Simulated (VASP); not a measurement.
# TaS2 in VASP: single point with HSE06

Aim: the single point of TaS2 with HSE06.

All numbers are computed with VASP 6.6.1; they aren't measurements. Logs are shortened: lines on timing, memory, paths and dates and some standing lists are left out, and cuts for length are marked.

## (1) The cell of the first run

The cell holds a slab with vacuum, 3 atoms: a = 3.259 Å, b = 3.259 Å, c = 21.320 Å, α = 90.00°, β = 90.00°, γ = 120.00°.

## (2) Single point, HSE06

File POSCAR:

```
TaS2
1.0
    3.2593666349      0.0000000000      0.0000000000
   -1.6296833174      2.8226943061      0.0000000000
    0.0000000000      0.0000000000     21.3200000000
S Ta
2 1
Direct
    0.6666666667      0.3333333333      0.3553284600
    0.6666666667      0.3333333333      0.5039094777
    0.3333333333      0.6666666667      0.4296891840
```

File INCAR.step1:

```
SYSTEM = TaS2
PREC = Accurate
ENCUT = 400
EDIFF = 1E-5
ISMEAR = 0
SIGMA = 0.04
LREAL = .FALSE.
LASPH = .TRUE.
NELM = 120
ALGO = Normal
ISIF = 2
LWAVE = .TRUE.
LDIPOL = .TRUE.
IDIPOL = 3
DIPOL = 0.5 0.5 0.430
GGA = PE
NBANDS = 18
GGA_COMPAT = .FALSE.
NELMDL = -8
```

File INCAR.step2:

```
SYSTEM = TaS2
PREC = Accurate
ENCUT = 400
EDIFF = 1E-6
ISMEAR = 0
SIGMA = 0.04
LREAL = .FALSE.
LASPH = .TRUE.
NELM = 120
ALGO = Normal
ISIF = 2
LWAVE = .FALSE.
LCHARG = .TRUE.
LDIPOL = .TRUE.
IDIPOL = 3
DIPOL = 0.5 0.5 0.430
GGA = PE
LHFCALC = .TRUE.
HFSCREEN = 0.2079
PRECFOCK = Normal
LELF = .TRUE.
LVHAR = .TRUE.
LVACPOTAV = .TRUE.
ISTART = 1
NBANDS = 18
GGA_COMPAT = .FALSE.
```

File KPOINTS:

```
Automatic mesh
0
G
  6 6 1
  0 0 0
```

Potentials or basis: VASP PAW PBE potentials, release 64 (S, Ta_pv).

Run with:

```sh
cat potpaw_PBE.64/S/POTCAR potpaw_PBE.64/Ta_pv/POTCAR > POTCAR
cp INCAR.step1 INCAR
mpirun -np 1 vasp_std > vasp.out
cp INCAR.step2 INCAR
mpirun -np 1 vasp_std > vasp.out
```

OUTCAR:

```text
SYSTEM = TaS2
   PREC = Accurate
   ENCUT = 400
   EDIFF = 1E-6
   ISMEAR = 0
   LREAL = .FALSE.
   LASPH = .TRUE.
   NELM = 120
   ISIF = 2
   GGA = PE
   LHFCALC = .TRUE.
   HFSCREEN = 0.2079
   PRECFOCK = Normal
   ISTART = 1

 ion  position               nearest neighbor table
   1  0.667  0.333  0.355-   3 2.46   3 2.46   3 2.46
   2  0.667  0.333  0.504-   3 2.46   3 2.46   3 2.46
   3  0.333  0.667  0.430-   2 2.46   2 2.46   2 2.46   1 2.46   1 2.46   1 2.46

  LATTYP: Found a hexagonal cell.
 ALAT       =     3.2593666349
 C/A-ratio  =     6.5411481396

  Lattice vectors:

 A1 = (   3.2593666349,   0.0000000000,   0.0000000000)
 A2 = (  -1.6296833174,   2.8226943061,   0.0000000000)
 A3 = (   0.0000000000,   0.0000000000,  21.3200000000)

Analysis of symmetry for initial positions (statically):
=====================================================================
 Subroutine PRICEL returns:
 Original cell was already a primitive cell.

 Routine SETGRP: Setting up the symmetry group for a
 hexagonal supercell.

 Subroutine GETGRP returns: Found  6 space group operations
 (whereof  6 operations were pure point group operations)
 out of a pool of 24 trial point group operations.

The static configuration has the point symmetry C_3v.

Analysis of symmetry for dynamics (positions and initial velocities):
=====================================================================
 Subroutine PRICEL returns:
 Original cell was already a primitive cell.

 Routine SETGRP: Setting up the symmetry group for a
 hexagonal supercell.

 Subroutine GETGRP returns: Found  6 space group operations
 (whereof  6 operations were pure point group operations)
 out of a pool of 24 trial point group operations.

The dynamic configuration has the point symmetry C_3v.

 Subroutine INISYM returns: Found  6 space group operations
 (whereof  6 operations are pure point group operations),
 and found     1 'primitive' translations

----------------------------------------------------------------------------------------

                                     Primitive cell

  volume of cell :     196.1482

  direct lattice vectors                    reciprocal lattice vectors
     3.259366635  0.000000000  0.000000000     0.306808074  0.177135724  0.000000000
[... 79 lines left out ...]
   TEBEG  =    0.0;   TEEND  =   0.0 temperature during run
   PSTRESS=    0.0 pullay stress
   NELECT =      23.0000    total number of electrons
   NUPDOWN=      -1.0000    fix difference up-down
   EMIN   =  10.00;   EMAX   =-10.00  energy-range for DOS
   EFERMI =   0.00;   METHOD = LEGACY
   ISMEAR =     0;   SIGMA  =   0.04  broadening in eV -4-tet -1-fermi 0-gaus
   EFERMI_NEDOS =   21; number of points for ismear=-14 and -15
   IALGO  =     38    algorithm
   IMIX   =      1    mixing-type and parameters
     AMIX     =   0.40;   BMIX     =  1.00
     AMIX_MAG =   1.60;   BMIX_MAG =  1.00
  volume/ion in A,a.u.               =      65.38       441.22
  Fermi-wavevector in a.u.,A,eV,Ry     =   0.801289  1.514217  8.735819  0.642065
  Thomas-Fermi vector in A             =   1.908748
   LORBIT       =      0    0 simple, 1 ext, 2 COOP (PROOUT), +10 PAW based schemes
   GGA     = PE    functional components
   LHFCALC =     T    Hartree Fock is set to
   PRECFOCK=normal    Normal, Fast or Accurate (Low or Medium for compatibility)
   ENCUT4O =  -1.0   cutoff for four orbital integrals eV
   NKREDX  =     1    reduce k-point grid by
   NKREDY  =     1    reduce k-point grid by
   NKREDZ  =     1    reduce k-point grid by
   AEXX    =    0.2500 exact exchange contribution
   HFSCREEN=    0.2079 screening length (either q_TF or 0.3 A-1)
   HFSCREENC=   0.2079 screening length for correlation (either q_TF or 0.3 A-1)
   ENCUTFOCK=  -1.0 apply spherical cutoff to Coloumb kernel
   IVDW    =     0    specifies the selected vdW correction
   LEPSILON=     F    determine dielectric tensor
   LRPA    =     F    only Hartree local field effects (RPA)
 non-spin polarized calculation
 Gauss-broadening in eV      SIGMA  =   0.04
  energy-cutoff  :      400.00
  volume of cell :      196.15
 maximum number of plane-waves:      3597
 NGX is ok and might be reduce to    24
  NGX = 16; NGY = 16; NGZ =108

 number of electron      22.9999998 magnetization

 dipolmoment           0.000000      0.000000     -0.000346 electrons x Angstroem

 Free energy of the ion-electron system (eV)
  ---------------------------------------------------
  ext. energy  EPLUGINS =         0.00000000
  ---------------------------------------------------
  free energy    TOTEN  =       -27.31932315 eV

  energy without entropy =      -27.31333109  energy(sigma->0) =      -27.31632712

 E-fermi :  -2.8381     XC(G=0):  -2.8929

 val. band max:       -2.9826960731   @ k =   0.1667   0.1667   0.0000
 cond. band min:      -2.8190445182   @ k =   0.3333   0.1667   0.0000
 fundamental gap:      0.1636515548
 Fermi energy:        -2.8381219622

 k-point     1 :       0.0000    0.0000    0.0000
  band No.  band energies     occupation
      1     -39.9407      2.00000
      2     -39.7476      2.00000
      3     -39.7476      2.00000
      4     -18.9398      2.00000
      5     -17.2307      2.00000
      6      -9.6414      2.00000
[... 124 lines left out ...]
      5     -16.4324      2.00000
      6      -8.9143      2.00000
[... 10 lines left out ...]
     17       4.9061      0.00000
     18       5.2069      0.00000

------------------------ aborting loop because EDIFF is reached ----------------------------------------

  FORCE on cell =-STRESS in cart. coord.  units (eV):
  Direction    XX          YY          ZZ          XY          YZ          ZX
  --------------------------------------------------------------------------------------
  -------------------------------------------------------------------------------------
  Total        1.4006443      1.4006443     -1.0503624      0.0000000      0.0000000      0.0000000
  in kB       11.4407419     11.4407419     -8.5795696      0.0000000      0.0000000      0.0000000
  external PRESSURE =       4.7673048 kB  Pullay stress =       0.0000000 kB

 VOLUME and BASIS-vectors are now :
 -----------------------------------------------------------------------------
  energy-cutoff  :      400.00
  volume of cell :      196.15
      direct lattice vectors                 reciprocal lattice vectors
     3.259366635  0.000000000  0.000000000     0.306808074  0.177135724  0.000000000
    -1.629683317  2.822694306  0.000000000     0.000000000  0.354271448  0.000000000
     0.000000000  0.000000000 21.320000000     0.000000000  0.000000000  0.046904315

 POSITION                                       TOTAL-FORCE (eV/Angst)
 -----------------------------------------------------------------------------------
      1.62968      0.94090      7.57560         0.000000     -0.000000      0.339113
      1.62968      0.94090     10.74335        -0.000000      0.000000     -0.298312
     -0.00000      1.88180      9.16097         0.000000      0.000000     -0.040801
 -----------------------------------------------------------------------------------
    total drift:                               -0.000000     -0.000000     -0.000604

  FREE ENERGIE OF THE ION-ELECTRON SYSTEM (eV)
  ---------------------------------------------------
  free  energy   TOTEN  =       -27.3193231514 eV

  energy  without entropy=      -27.3133310899  energy(sigma->0) =      -27.31632712

 vacuum level on the upper side and lower side of the slab         3.103         3.110
```

OUTCAR.step1:

```text
SYSTEM = TaS2
   PREC = Accurate
   ENCUT = 400
   EDIFF = 1E-5
   ISMEAR = 0
   LREAL = .FALSE.
   LASPH = .TRUE.
[... 361 lines left out ...]
      1.62968      0.94090     10.74335         0.000000      0.000000      0.157047
     -0.00000      1.88180      9.16097         0.000000     -0.000000     -0.037965
 -----------------------------------------------------------------------------------
    total drift:                               -0.000000      0.000000     -0.000712

  FREE ENERGIE OF THE ION-ELECTRON SYSTEM (eV)
  ---------------------------------------------------
  free  energy   TOTEN  =       -23.1486942594 eV

  energy  without entropy=      -23.1427020842  energy(sigma->0) =      -23.14569817

 vacuum level on the upper side and lower side of the slab         2.885         2.893
```

It took 24 min on 1 thread of Oxide Virtual Turin-like, shared host; peak memory 0.35 GiB.

What came out:

```yaml
Free_energy: -27.3193 eV
Largest_force: 0.339 eV/Å
Band_gap_on_the_k_mesh: zero (an odd number of electrons rules out a gap without spin polarisation)
```

Forces on the atoms (eV/Å):
```
S    0.000  0.000  0.339
S    0.000  0.000 -0.298
Ta   0.000  0.000 -0.041
```

Levels at points of the mesh, in eV from the Fermi level:
| k point | band 7 | band 8 | band 9 | band 10 | band 11 | band 12 | band 13 | band 14 | band 15 | band 16 |
| --- | --- | --- | --- | --- | --- | --- | --- | --- | --- | --- |
| (0.00, 0.00, 0.00) | -2.91 | -2.91 | -2.37 | -1.62 | -1.62 | 1.05 | 3.88 | 3.88 | 3.91 | 3.91 |
| (0.50, 0.00, 0.00) | -5.50 | -4.72 | -3.58 | -2.38 | -1.61 | -0.54 | 4.52 | 4.91 | 5.06 | 6.05 |

Caveat: the k points lie up to 0.37 Å⁻¹ apart, too coarse for converged energies and pressures of a metal; the PAW data sets were made with another functional, which shifts forces and pressure a little; spin-orbit coupling is left out, which moves the levels of the heavy elements.

The gap in the log of VASP goes by the Fermi energy; the results here count the filled bands.